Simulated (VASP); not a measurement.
# NiGe8 in VASP: single point with PBEsol

Aim: the single point of NiGe8 with PBEsol.

All numbers are computed with VASP 6.6.1; they aren't measurements. Logs are shortened: lines on timing, memory, paths and dates and some standing lists are left out, and cuts for length are marked.

### 1 The cell of the first run

The cell holds a slab with vacuum, 9 atoms: a = 3.997 Å, b = 3.997 Å, c = 29.725 Å, α = 90.00°, β = 90.00°, γ = 120.00°.

### 2 Single point, PBEsol, collinear spin, ferromagnetic start

INCAR

```
PREC = Accurate ; ENCUT = 520
EDIFF = 1E-6 ; ISMEAR = 0
SIGMA = 0.1 ; LREAL = F
LASPH = T ; NELM = 150
ALGO = Normal ; ISIF = 2
LWAVE = F ; LCHARG = F
ISPIN = 2 ; MAGMOM = 0 0 0 0 0 0 0 0 2
LORBIT = 11 ; LMAXMIX = 4
LDIPOL = T ; IDIPOL = 3
DIPOL = 0.5 0.5 0.489 ; GGA = PS
NBANDS = 75 ; KPAR = 4
```

KPOINTS

```
Automatic mesh
0
Gamma
  9 9 1
```

POSCAR

```
NiGe8
1.0
    3.9969678639      0.0000000000      0.0000000000
   -1.9984839319      3.4614757082      0.0000000000
    0.0000000000      0.0000000000     29.7245268541
Ge Ni
8 1
Direct
    0.3333333333      0.6666666667      0.2859591354
    0.6666666667      0.3333333333      0.3138815026
    0.6666666667      0.3333333333      0.3969174219
    0.3333333333      0.6666666667      0.4248397891
    0.3333333333      0.6666666667      0.5084925764
    0.6666666667      0.3333333333      0.5362179780
    0.6666666667      0.3333333333      0.6193511017
    0.3333333333      0.6666666667      0.6704861220
    0.0000000000      0.0000000000      0.6465867714
```

Potentials or basis: VASP PAW PBE potentials, release 64 (Ge_d, Ni).

Started as:

```bash
$ cat potpaw_PBE.64/Ge_d/POTCAR potpaw_PBE.64/Ni/POTCAR > POTCAR
$ mpirun -np 4 vasp_std > vasp.out
```

OUTCAR:

```text
PREC = Accurate
   ENCUT = 520
   EDIFF = 1E-6
   ISMEAR = 0
   LREAL = F
   LASPH = T
   NELM = 150
   ISIF = 2
   ISPIN = 2
   LORBIT = 11
   GGA = PS

 ion  position               nearest neighbor table
   1  0.333  0.667  0.286-   2 2.45   2 2.45   2 2.45
   2  0.667  0.333  0.314-   1 2.45   1 2.45   1 2.45   3 2.47
   3  0.667  0.333  0.397-   4 2.45   4 2.45   4 2.45   2 2.47
   4  0.333  0.667  0.425-   3 2.45   3 2.45   3 2.45   5 2.49
   5  0.333  0.667  0.508-   6 2.45   6 2.45   6 2.45   4 2.49
   6  0.667  0.333  0.536-   5 2.45   5 2.45   5 2.45   7 2.47
   7  0.667  0.333  0.619-   9 2.45   9 2.45   9 2.45   6 2.47   8 2.76   8 2.76   8 2.76
   8  0.333  0.667  0.670-   9 2.41   9 2.41   9 2.41   7 2.76   7 2.76   7 2.76
   9  0.000  0.000  0.647-   8 2.41   8 2.41   8 2.41   7 2.45   7 2.45   7 2.45

  LATTYP: Found a hexagonal cell.
 ALAT       =     3.9969678639
 C/A-ratio  =     7.4367690375

  Lattice vectors:

 A1 = (   3.9969678639,   0.0000000000,   0.0000000000)
 A2 = (  -1.9984839319,   3.4614757082,   0.0000000000)
 A3 = (   0.0000000000,   0.0000000000,  29.7245268541)

Analysis of symmetry for initial positions (statically):
=====================================================================
 Subroutine PRICEL returns:
 Original cell was already a primitive cell.

 Routine SETGRP: Setting up the symmetry group for a
 hexagonal supercell.

 Subroutine GETGRP returns: Found  6 space group operations
 (whereof  6 operations were pure point group operations)
 out of a pool of 24 trial point group operations.

The static configuration has the point symmetry C_3v.

Analysis of symmetry for dynamics (positions and initial velocities):
=====================================================================
 Subroutine PRICEL returns:
 Original cell was already a primitive cell.

 Routine SETGRP: Setting up the symmetry group for a
 hexagonal supercell.

 Subroutine GETGRP returns: Found  6 space group operations
 (whereof  6 operations were pure point group operations)
 out of a pool of 24 trial point group operations.

The dynamic configuration has the point symmetry C_3v.

Analysis of structural, dynamic, and magnetic symmetry:
=====================================================================
 Subroutine PRICEL returns:
 Original cell was already a primitive cell.

 Routine SETGRP: Setting up the symmetry group for a
 hexagonal supercell.

 Subroutine GETGRP returns: Found  6 space group operations
 (whereof  6 operations were pure point group operations)
 out of a pool of 24 trial point group operations.

The overall configuration has the point symmetry C_3v.

 Subroutine INISYM returns: Found  6 space group operations
 (whereof  6 operations are pure point group operations),
 and found     1 'primitive' translations

----------------------------------------------------------------------------------------

                                     Primitive cell

  volume of cell :     411.2509

  direct lattice vectors                    reciprocal lattice vectors
     3.996967864  0.000000000  0.000000000     0.250189652  0.144447063  0.000000000
    -1.998483932  3.461475708  0.000000000     0.000000000  0.288894126  0.000000000
     0.000000000  0.000000000 29.724526854     0.000000000  0.000000000  0.033642251

  length of vectors
     3.996967864  3.996967864 29.724526854     0.288894126  0.288894126  0.033642251

  position of ions in fractional coordinates (direct lattice)
     0.333333333  0.666666667  0.285959135
     0.666666667  0.333333333  0.313881503
     0.666666667  0.333333333  0.396917422
     0.333333333  0.666666667  0.424839789
     0.333333333  0.666666667  0.508492576
     0.666666667  0.333333333  0.536217978
     0.666666667  0.333333333  0.619351102
     0.333333333  0.666666667  0.670486122
     0.000000000  0.000000000  0.646586771

  ion indices of the primitive-cell ions
   primitive index   ion index
                 1           1
                 2           2
                 3           3
                 4           4
                 5           5
                 6           6
                 7           7
                 8           8
                 9           9

----------------------------------------------------------------------------------------

 KPOINTS: Automatic mesh

Automatic generation of k-mesh.
 Grid dimensions read from file:
 generate k-points for:    9    9    1

 Generating k-lattice:

  Cartesian coordinates                     Fractional coordinates (reciprocal lattice)
     0.027798850  0.016049674  0.000000000     0.111111111  0.000000000  0.000000000
     0.000000000  0.032099347  0.000000000     0.000000000  0.111111111  0.000000000
     0.000000000  0.000000000  0.033642251     0.000000000  0.000000000  1.000000000

  Length of vectors
     0.032099347  0.032099347  0.033642251

  Shift w.r.t. Gamma in fractional coordinates (k-lattice)
     0.000000000  0.000000000  0.000000000

 Subroutine IBZKPT returns following result:
 ===========================================

 Found     12 irreducible k-points:

 Following reciprocal coordinates:
            Coordinates               Weight
  0.000000  0.000000  0.000000      1.000000
  0.111111 -0.000000  0.000000      6.000000
  0.222222  0.000000  0.000000      6.000000
  0.333333 -0.000000  0.000000      6.000000
  0.444444  0.000000  0.000000      6.000000
  0.111111  0.111111  0.000000      6.000000
  0.222222  0.111111  0.000000     12.000000
  0.333333  0.111111  0.000000     12.000000
  0.444444  0.111111  0.000000      6.000000
  0.222222  0.222222  0.000000      6.000000
  0.333333  0.222222  0.000000     12.000000
  0.333333  0.333333  0.000000      2.000000
   k-points           NKPTS =     12   k-points in BZ     NKDIM =     12   number of bands    NBANDS=     75
   number of dos      NEDOS =    301   number of ions     NIONS =      9
   total plane-waves  NPLWV = 201600
   dimension x,y,z NGX =    30 NGY =   30 NGZ =  224
   dimension x,y,z NGXF=    60 NGYF=   60 NGZF=  448
   ions per type =               8   1
   NGX,Y,Z   is equivalent  to a cutoff of  12.48, 12.48, 12.53 a.u.
   NGXF,Y,Z  is equivalent  to a cutoff of  24.96, 24.96, 25.06 a.u.
 SYSTEM =  unknown system
   PREC   = accura    normal or accurate (medium, high low for compatibility)
   ISTART =      0    job   : 0-new  1-cont  2-samecut
   ICHARG =      2    charge: 1-file 2-atom 10-const
   ISPIN  =      2    spin polarized calculation?
   LNONCOLLINEAR =      F non collinear calculations
   LSORBIT =      F    spin-orbit coupling
   LASPH  =      T    aspherical Exc in radial PAW
   ENCUT  =  520.0 eV  38.22 Ry    6.18 a.u.   7.43  7.43 55.27*2*pi/ulx,y,z
   NELM   =    150;   NELMIN=  2; NELMDL= -5     # of ELM steps
   EDIFF  = 0.1E-05   stopping-criterion for ELM
   LREAL  =      F    real-space projection
   EDIFFG = 0.1E-04   stopping-criterion for IOM
   NSW    =      0    number of steps for IOM
   IBRION =     -1    ionic relax: 0-MD 1-quasi-New 2-CG
   NFREE  =      0    steps in history (QN), initial steepest desc. (CG)
   ISIF   =      2    stress and relaxation
   ISYM   =      2    0-nonsym 1-usesym 2-fastsym
   POTIM  = 0.5000    time-step for ionic-motion
   TEBEG  =    0.0;   TEEND  =   0.0 temperature during run
   PSTRESS=    0.0 pullay stress
   NELECT =     122.0000    total number of electrons
   NUPDOWN=      -1.0000    fix difference up-down
   EMIN   =  10.00;   EMAX   =-10.00  energy-range for DOS
   EFERMI =   0.00;   METHOD = LEGACY
   ISMEAR =     0;   SIGMA  =   0.10  broadening in eV -4-tet -1-fermi 0-gaus
   EFERMI_NEDOS =   21; number of points for ismear=-14 and -15
   IALGO  =     38    algorithm
   IMIX   =      4    mixing-type and parameters
     AMIX     =   0.40;   BMIX     =  1.00
     AMIX_MAG =   1.60;   BMIX_MAG =  1.00
  volume/ion in A,a.u.               =      45.69       308.36
  Fermi-wavevector in a.u.,A,eV,Ry     =   1.091840  2.063279 16.219714  1.192115
  Thomas-Fermi vector in A             =   2.228094
   LORBIT       =     11    0 simple, 1 ext, 2 COOP (PROOUT), +10 PAW based schemes
   GGA     = PS    functional components
   LHFCALC =     F    Hartree Fock is set to
   AEXX    =    0.0000 exact exchange contribution
   IVDW    =     0    specifies the selected vdW correction
   LEPSILON=     F    determine dielectric tensor
   LRPA    =     F    only Hartree local field effects (RPA)
 spin polarized calculation
 Gauss-broadening in eV      SIGMA  =   0.10
  energy-cutoff  :      520.00
  volume of cell :      411.25
 maximum number of plane-waves:     11135
 NGX is ok and might be reduce to    30

 dipolmoment           0.000000      0.000000     -0.002918 electrons x Angstroem

 number of electron     122.0000109 magnetization       0.7137849

 dipolmoment           0.000000      0.000000      0.017625 electrons x Angstroem

 Free energy of the ion-electron system (eV)
  ---------------------------------------------------
  ext. energy  EPLUGINS =         0.00000000
  ---------------------------------------------------
  free energy    TOTEN  =       -44.06057060 eV

  energy without entropy =      -44.04065626  energy(sigma->0) =      -44.05061343

 E-fermi :  -0.3864     XC(G=0):  -5.2728

 val. band max:       -0.3931969892   @ k =   0.3333   0.2222   0.0000
 cond. band min:      -0.3582467933   @ k =   0.1111  -0.0000   0.0000
 fundamental gap:      0.0349501959
 Fermi energy:        -0.3864047495

 spin component 1

 k-point     1 :       0.0000    0.0000    0.0000
  band No.  band energies     occupation
      1     -24.8946      1.00000
      2     -24.8946      1.00000
      3     -24.8470      1.00000
      4     -24.8260      1.00000
      5     -24.8260      1.00000
      6     -24.8066      1.00000
[... 65 lines left out ...]
     72       3.5591      0.00000
     73       3.5591      0.00000
[... 834 lines left out ...]
     72       5.8768      0.00000
     73       6.1325      0.00000
 Fermi energy:        -0.3864047495

 spin component 2

 k-point     1 :       0.0000    0.0000    0.0000
  band No.  band energies     occupation
      1     -24.8861      1.00000
      2     -24.8861      1.00000
      3     -24.8306      1.00000
      4     -24.8178      1.00000
      5     -24.8178      1.00000
      6     -24.8033      1.00000
[... 65 lines left out ...]
     72       3.6351      0.00000
     73       3.6351      0.00000
[... 834 lines left out ...]
     72       5.9124      0.00000
     73       6.2550      0.00000
 [bands above 73 left out]

------------------------ aborting loop because EDIFF is reached ----------------------------------------

 vacuum level on the upper side and lower side of the slab       (xc-potential included)         0.116        -0.111

  FORCE on cell =-STRESS in cart. coord.  units (eV):
  Direction    XX          YY          ZZ          XY          YZ          ZX
  --------------------------------------------------------------------------------------
  -------------------------------------------------------------------------------------
  Total       -3.0201845     -3.0201845      0.5924890     -0.0000000      0.0000000     -0.0000000
  in kB      -11.7662254    -11.7662254      2.3082560     -0.0000000      0.0000000     -0.0000000
  external PRESSURE =      -7.0747316 kB  Pullay stress =       0.0000000 kB

 VOLUME and BASIS-vectors are now :
 -----------------------------------------------------------------------------
  energy-cutoff  :      520.00
  volume of cell :      411.25
      direct lattice vectors                 reciprocal lattice vectors
     3.996967864  0.000000000  0.000000000     0.250189652  0.144447063  0.000000000
    -1.998483932  3.461475708  0.000000000     0.000000000  0.288894126  0.000000000
     0.000000000  0.000000000 29.724526854     0.000000000  0.000000000  0.033642251

 POSITION                                       TOTAL-FORCE (eV/Angst)
 -----------------------------------------------------------------------------------
     -0.00000      2.30765      8.50000        -0.000000      0.000000      0.066960
      1.99848      1.15383      9.32998         0.000000     -0.000000     -0.310887
      1.99848      1.15383     11.79818         0.000000     -0.000000      0.165656
     -0.00000      2.30765     12.62816        -0.000000     -0.000000      0.075001
     -0.00000      2.30765     15.11470        -0.000000     -0.000000     -0.023810
      1.99848      1.15383     15.93883         0.000000     -0.000000      0.026364
      1.99848      1.15383     18.40992         0.000000     -0.000000     -0.011261
     -0.00000      2.30765     19.92988         0.000000     -0.000000      0.012315
      0.00000      0.00000     19.21949        -0.000000     -0.000000     -0.000338
 -----------------------------------------------------------------------------------
    total drift:                               -0.000000     -0.000000      0.001990

  FREE ENERGIE OF THE ION-ELECTRON SYSTEM (eV)
  ---------------------------------------------------
  free  energy   TOTEN  =       -44.0605706033 eV

  energy  without entropy=      -44.0406562576  energy(sigma->0) =      -44.05061343

 vacuum level on the upper side and lower side of the slab         4.530         4.300

 total charge

# of ion       s       p       d       tot
------------------------------------------
    1        1.186   1.118  10.006  12.310
    2        1.140   1.231  10.024  12.395
    3        1.141   1.224  10.025  12.390
    4        1.136   1.233  10.022  12.391
    5        1.137   1.232  10.022  12.391
    6        1.140   1.234  10.023  12.397
    7        1.132   1.156  10.048  12.336
    8        1.213   1.028  10.032  12.273
    9        0.491   0.455   8.443   9.389
--------------------------------------------------
tot          9.717   9.910  88.645 108.272

 magnetization (x)

# of ion       s       p       d       tot
------------------------------------------
    1        0.026   0.183  -0.000   0.209
    2        0.002   0.039   0.009   0.050
    3        0.007   0.043   0.003   0.052
    4        0.002   0.020   0.002   0.024
    5        0.000   0.006   0.000   0.007
    6       -0.000   0.005   0.000   0.005
    7        0.000   0.002   0.000   0.002
    8        0.001   0.003  -0.000   0.004
    9       -0.000  -0.000   0.012   0.012
--------------------------------------------------
tot          0.038   0.300   0.026   0.364
```

Wall time 18 min (4 MPI ranks of AMD EPYC 7R43 (Zen 3), shared host); peak memory 0.96 GiB.

Results:

```yaml
Free_energy: -44.0606 eV
Largest_force: 0.311 eV/Å
Net_moment: 0.71 μB per cell
Site_moments: Ge +0.21, +0.05, +0.02, +0.01, +0.00 (each value once); Ni +0.01 μB
Valence_electrons_inside_the_program's_atomic_spheres: Ge 12.31, 12.39, 12.40, 12.34, 12.27 (each value once); Ni 9.39
```

Forces in eV/Å, atoms in the order of the input:
```
Ge   0.000  0.000  0.067
Ge   0.000  0.000 -0.311
Ge   0.000  0.000  0.166
Ge   0.000  0.000  0.075
Ge   0.000  0.000 -0.024
Ge   0.000  0.000  0.026
Ge   0.000  0.000 -0.011
Ge   0.000  0.000  0.012
Ni   0.000  0.000  0.000
```

Caveat: the PAW data sets were made with another functional, which shifts forces and pressure a little.
